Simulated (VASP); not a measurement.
# SiO2 (P4_12_12) in VASP: single point with PBE

Aim: the single point of SiO2 with PBE.

All numbers are computed with VASP 6.6.1; they aren't measurements. Logs are shortened: lines on timing, memory, paths and dates and some standing lists are left out, and cuts for length are marked.

### 1 The cell of the first run

The structure is tetragonal, space group P4_12_12 (No. 92). The conventional cell has a = 4.982 Å, b = 4.982 Å, c = 6.963 Å, α = 90.00°, β = 90.00°, γ = 90.00°. Si (site symmetry 2) has 4 O at 1.60 to 1.61 Å within 2.1 Å. Within 2.1 Å of O (site symmetry 1) lie 2 Si at 1.60 to 1.61 Å.

### 2 Single point, PBE

The input, INCAR:

```
SYSTEM = SiO2
  ALGO = Normal
  EDIFF = 1E-6
  ENCUT = 600
  GGA = PE
  GGA_COMPAT = .FALSE.
  ISIF = 2
  ISMEAR = 0
  LASPH = .TRUE.
  LCHARG = .FALSE.
  LREAL = .FALSE.
  LWAVE = .FALSE.
  NBANDS = 44
  NELM = 120
  PREC = Accurate
  SIGMA = 0.01
```

The input, KPOINTS:

```
k-points
0
G
  4 4 3
  0 0 0
```

The input, POSCAR:

```
SiO2
1.0
    4.9820000000      0.0000000000      0.0000000000
    0.0000000000      4.9820000000      0.0000000000
    0.0000000000      0.0000000000      6.9630000000
Si O
4 8
Direct
    0.2989700000      0.2989700000      0.0000000000
    0.2010300000      0.7989700000      0.2500000000
    0.7010300000      0.7010300000      0.5000000000
    0.7989700000      0.2010300000      0.7500000000
    0.2398900000      0.1034700000      0.1781300000
    0.3965300000      0.7398900000      0.4281300000
    0.7601100000      0.8965300000      0.6781300000
    0.6034700000      0.2601100000      0.9281300000
    0.7398900000      0.3965300000      0.5718700000
    0.8965300000      0.7601100000      0.3218700000
    0.2601100000      0.6034700000      0.0718700000
    0.1034700000      0.2398900000      0.8218700000
```

Potentials or basis: VASP PAW PBE potentials, release 64 (Si, O).

The run is started by

```
> cat potpaw_PBE.64/Si/POTCAR potpaw_PBE.64/O/POTCAR > POTCAR
> mpirun -np 1 vasp_std > vasp.out
```

OUTCAR:

```text
SYSTEM = SiO2
   EDIFF = 1E-6
   ENCUT = 600
   GGA = PE
   ISIF = 2
   ISMEAR = 0
   LASPH = .TRUE.
   LREAL = .FALSE.
   NELM = 120
   PREC = Accurate

 ion  position               nearest neighbor table
   1  0.299  0.299  0.000-   5 1.60  12 1.60  11 1.61   8 1.61   2 3.08   4 3.08   2 3.08   4 3.08

   2  0.201  0.799  0.250-   6 1.60  11 1.60  10 1.61   5 1.61   1 3.08   3 3.08   1 3.08   3 3.08

   3  0.701  0.701  0.500-   7 1.60  10 1.60   9 1.61   6 1.61   2 3.08   4 3.08   4 3.08   2 3.08

   4  0.799  0.201  0.750-   8 1.60   9 1.60   7 1.61  12 1.61   1 3.08   3 3.08   3 3.08   1 3.08

   5  0.240  0.103  0.178-   1 1.60   2 1.61
   6  0.397  0.740  0.428-   2 1.60   3 1.61
   7  0.760  0.897  0.678-   3 1.60   4 1.61
   8  0.603  0.260  0.928-   4 1.60   1 1.61
   9  0.740  0.397  0.572-   4 1.60   3 1.61
  10  0.897  0.760  0.322-   3 1.60   2 1.61
  11  0.260  0.603  0.072-   2 1.60   1 1.61
  12  0.103  0.240  0.822-   1 1.60   4 1.61

  LATTYP: Found a simple tetragonal cell.
 ALAT       =     4.9820000000
 C/A-ratio  =     1.3976314733

  Lattice vectors:

 A1 = (   4.9820000000,   0.0000000000,   0.0000000000)
 A2 = (   0.0000000000,   4.9820000000,   0.0000000000)
 A3 = (   0.0000000000,   0.0000000000,   6.9630000000)

Analysis of symmetry for initial positions (statically):
=====================================================================
 Subroutine PRICEL returns:
 Original cell was already a primitive cell.

 Routine SETGRP: Setting up the symmetry group for a
 simple tetragonal supercell.

 Subroutine GETGRP returns: Found  8 space group operations
 (whereof  2 operations were pure point group operations)
 out of a pool of 16 trial point group operations.

The static configuration has the point symmetry C_2 .
 The point group associated with its full space group is D_4 .

Analysis of symmetry for dynamics (positions and initial velocities):
=====================================================================
 Subroutine PRICEL returns:
 Original cell was already a primitive cell.

 Routine SETGRP: Setting up the symmetry group for a
 simple tetragonal supercell.

 Subroutine GETGRP returns: Found  8 space group operations
 (whereof  2 operations were pure point group operations)
 out of a pool of 16 trial point group operations.

The dynamic configuration has the point symmetry C_2 .
 The point group associated with its full space group is D_4 .

 Subroutine INISYM returns: Found  8 space group operations
 (whereof  2 operations are pure point group operations),
 and found     1 'primitive' translations

----------------------------------------------------------------------------------------

                                     Primitive cell

  volume of cell :     172.8239

  direct lattice vectors                    reciprocal lattice vectors
     4.982000000  0.000000000  0.000000000     0.200722601  0.000000000  0.000000000
     0.000000000  4.982000000  0.000000000     0.000000000  0.200722601  0.000000000
     0.000000000  0.000000000  6.963000000     0.000000000  0.000000000  0.143616257

  length of vectors
     4.982000000  4.982000000  6.963000000     0.200722601  0.200722601  0.143616257

  position of ions in fractional coordinates (direct lattice)
     0.298970000  0.298970000  0.000000000
     0.201030000  0.798970000  0.250000000
     0.701030000  0.701030000  0.500000000
     0.798970000  0.201030000  0.750000000
     0.239890000  0.103470000  0.178130000
     0.396530000  0.739890000  0.428130000
     0.760110000  0.896530000  0.678130000
     0.603470000  0.260110000  0.928130000
     0.739890000  0.396530000  0.571870000
     0.896530000  0.760110000  0.321870000
     0.260110000  0.603470000  0.071870000
     0.103470000  0.239890000  0.821870000

  ion indices of the primitive-cell ions
   primitive index   ion index
                 1           1
                 2           2
                 3           3
                 4           4
                 5           5
                 6           6
                 7           7
                 8           8
                 9           9
                10          10
                11          11
                12          12

----------------------------------------------------------------------------------------

 KPOINTS: k-points

Automatic generation of k-mesh.
 Grid dimensions read from file:
 generate k-points for:    4    4    3

 Generating k-lattice:

  Cartesian coordinates                     Fractional coordinates (reciprocal lattice)
     0.050180650  0.000000000  0.000000000     0.250000000  0.000000000  0.000000000
     0.000000000  0.050180650  0.000000000     0.000000000  0.250000000  0.000000000
     0.000000000  0.000000000  0.047872086     0.000000000  0.000000000  0.333333333

  Length of vectors
     0.050180650  0.050180650  0.047872086

  Shift w.r.t. Gamma in fractional coordinates (k-lattice)
     0.000000000  0.000000000  0.000000000

 Subroutine IBZKPT returns following result:
 ===========================================

 Found     12 irreducible k-points:

 Following reciprocal coordinates:
            Coordinates               Weight
  0.000000  0.000000  0.000000      1.000000
  0.250000  0.000000  0.000000      4.000000
  0.500000  0.000000  0.000000      2.000000
  0.250000  0.250000  0.000000      4.000000
  0.500000  0.250000  0.000000      4.000000
  0.500000  0.500000  0.000000      1.000000
  0.000000  0.000000  0.333333      2.000000
  0.250000  0.000000  0.333333      8.000000
  0.500000  0.000000  0.333333      4.000000
  0.250000  0.250000  0.333333      8.000000
  0.500000  0.250000  0.333333      8.000000
  0.500000  0.500000  0.333333      2.000000
   k-points           NKPTS =     12   k-points in BZ     NKDIM =     12   number of bands    NBANDS=     44
   number of dos      NEDOS =    301   number of ions     NIONS =     12
   total plane-waves  NPLWV =  89600
   dimension x,y,z NGX =    40 NGY =   40 NGZ =   56
   dimension x,y,z NGXF=    80 NGYF=   80 NGZF=  112
   ions per type =               4   8
   NGX,Y,Z   is equivalent  to a cutoff of  13.35, 13.35, 13.37 a.u.
   NGXF,Y,Z  is equivalent  to a cutoff of  26.70, 26.70, 26.74 a.u.
 SYSTEM =  SiO2
   PREC   = accura    normal or accurate (medium, high low for compatibility)
   ISTART =      0    job   : 0-new  1-cont  2-samecut
   ICHARG =      2    charge: 1-file 2-atom 10-const
   ISPIN  =      1    spin polarized calculation?
   LNONCOLLINEAR =      F non collinear calculations
   LSORBIT =      F    spin-orbit coupling
   LASPH  =      T    aspherical Exc in radial PAW
   ENCUT  =  600.0 eV  44.10 Ry    6.64 a.u.   9.95  9.95 13.91*2*pi/ulx,y,z
   NELM   =    120;   NELMIN=  2; NELMDL= -5     # of ELM steps
   EDIFF  = 0.1E-05   stopping-criterion for ELM
   LREAL  =      F    real-space projection
   EDIFFG = 0.1E-04   stopping-criterion for IOM
   NSW    =      0    number of steps for IOM
   IBRION =     -1    ionic relax: 0-MD 1-quasi-New 2-CG
   NFREE  =      0    steps in history (QN), initial steepest desc. (CG)
   ISIF   =      2    stress and relaxation
   ISYM   =      2    0-nonsym 1-usesym 2-fastsym
   POTIM  = 0.5000    time-step for ionic-motion
   TEBEG  =    0.0;   TEEND  =   0.0 temperature during run
   PSTRESS=    0.0 pullay stress
   NELECT =      64.0000    total number of electrons
   NUPDOWN=      -1.0000    fix difference up-down
   EMIN   =  10.00;   EMAX   =-10.00  energy-range for DOS
   EFERMI =   0.00;   METHOD = LEGACY
   ISMEAR =     0;   SIGMA  =   0.01  broadening in eV -4-tet -1-fermi 0-gaus
   EFERMI_NEDOS =   21; number of points for ismear=-14 and -15
   IALGO  =     38    algorithm
   IMIX   =      4    mixing-type and parameters
     AMIX     =   0.40;   BMIX     =  1.00
     AMIX_MAG =   1.60;   BMIX_MAG =  1.00
  volume/ion in A,a.u.               =      14.40        97.19
  Fermi-wavevector in a.u.,A,eV,Ry     =   1.175620  2.221599 18.804365  1.382082
  Thomas-Fermi vector in A             =   2.311997
   LORBIT       =      0    0 simple, 1 ext, 2 COOP (PROOUT), +10 PAW based schemes
   GGA     = PE    functional components
   LHFCALC =     F    Hartree Fock is set to
   AEXX    =    0.0000 exact exchange contribution
   IVDW    =     0    specifies the selected vdW correction
   LEPSILON=     F    determine dielectric tensor
   LRPA    =     F    only Hartree local field effects (RPA)
 non-spin polarized calculation
 Gauss-broadening in eV      SIGMA  =   0.01
  energy-cutoff  :      600.00
  volume of cell :      172.82
 maximum number of plane-waves:      5786
 NGX is ok and might be reduce to    40

 number of electron      63.9999987 magnetization

 Free energy of the ion-electron system (eV)
  ---------------------------------------------------
  ext. energy  EPLUGINS =         0.00000000
  ---------------------------------------------------
  free energy    TOTEN  =       -94.83488634 eV

  energy without entropy =      -94.83488634  energy(sigma->0) =      -94.83488634

 E-fermi :   0.2034     XC(G=0):  -8.3757

 val. band max:        0.0840187282   @ k =   0.0000   0.0000   0.0000
 cond. band min:       5.8480299368   @ k =   0.0000   0.0000   0.0000
 fundamental gap:      5.7640112087
 Fermi energy:         0.2034440668

 k-point     1 :       0.0000    0.0000    0.0000
  band No.  band energies     occupation
      1     -19.4199      2.00000
      2     -18.5147      2.00000
      3     -18.5147      2.00000
      4     -17.3407      2.00000
      5     -17.2887      2.00000
      6     -17.2857      2.00000
[... 36 lines left out ...]
     43      11.5043      0.00000
     44      11.6216      0.00000
[... 476 lines left out ...]
      4     -18.4741      2.00000
      5     -17.3529      2.00000
      6     -17.3529      2.00000
[... 36 lines left out ...]
     43      10.8689      0.00000
     44      10.8689      0.00000

------------------------ aborting loop because EDIFF is reached ----------------------------------------

  FORCE on cell =-STRESS in cart. coord.  units (eV):
  Direction    XX          YY          ZZ          XY          YZ          ZX
  --------------------------------------------------------------------------------------
  -------------------------------------------------------------------------------------
  Total        6.4511397      6.4511397      7.1130499      0.0000000      0.0000000      0.0000000
  in kB       59.8057839     59.8057839     65.9420732      0.0000000      0.0000000      0.0000000
  external PRESSURE =      61.8512136 kB  Pullay stress =       0.0000000 kB

 VOLUME and BASIS-vectors are now :
 -----------------------------------------------------------------------------
  energy-cutoff  :      600.00
  volume of cell :      172.82
      direct lattice vectors                 reciprocal lattice vectors
     4.982000000  0.000000000  0.000000000     0.200722601  0.000000000  0.000000000
     0.000000000  4.982000000  0.000000000     0.000000000  0.200722601  0.000000000
     0.000000000  0.000000000  6.963000000     0.000000000  0.000000000  0.143616257

 POSITION                                       TOTAL-FORCE (eV/Angst)
 -----------------------------------------------------------------------------------
      1.48947      1.48947      0.00000         0.119263      0.119263     -0.000000
      1.00153      3.98047      1.74075        -0.119263      0.119263     -0.000000
      3.49253      3.49253      3.48150        -0.119263     -0.119263     -0.000000
      3.98047      1.00153      5.22225         0.119263     -0.119263     -0.000000
      1.19513      0.51549      1.24032        -0.078551      0.089141      0.384383
      1.97551      3.68613      2.98107        -0.089141     -0.078551      0.384383
      3.78687      4.46651      4.72182         0.078551     -0.089141      0.384383
      3.00649      1.29587      6.46257         0.089141      0.078551      0.384383
      3.68613      1.97551      3.98193        -0.078551     -0.089141     -0.384383
      4.46651      3.78687      2.24118        -0.089141      0.078551     -0.384383
      1.29587      3.00649      0.50043         0.078551      0.089141     -0.384383
      0.51549      1.19513      5.72268         0.089141     -0.078551     -0.384383
 -----------------------------------------------------------------------------------
    total drift:                                0.000000     -0.000000     -0.000000

  FREE ENERGIE OF THE ION-ELECTRON SYSTEM (eV)
  ---------------------------------------------------
  free  energy   TOTEN  =       -94.8348863432 eV

  energy  without entropy=      -94.8348863432  energy(sigma->0) =      -94.83488634
```

Wall time 2.2 min (1 thread of Intel Xeon (Emerald Rapids), shared host); peak memory 0.31 GiB.

What came out:

| Quantity | Value |
| --- | --- |
| Free energy | -94.8349 eV |
| Pressure | 6.2 GPa |
| Largest force | 0.402 eV/Å |
| Band gap on the k mesh | 5.76 eV |

Forces on the atoms (eV/Å):
```
Si   0.119  0.119  0.000
Si  -0.119  0.119  0.000
Si  -0.119 -0.119  0.000
Si   0.119 -0.119  0.000
O   -0.079  0.089  0.384
O   -0.089 -0.079  0.384
O    0.079 -0.089  0.384
O    0.089  0.079  0.384
O   -0.079 -0.089 -0.384
O   -0.089  0.079 -0.384
O    0.079  0.089 -0.384
O    0.089 -0.079 -0.384
```

Caveat: the cell stands under pressure.
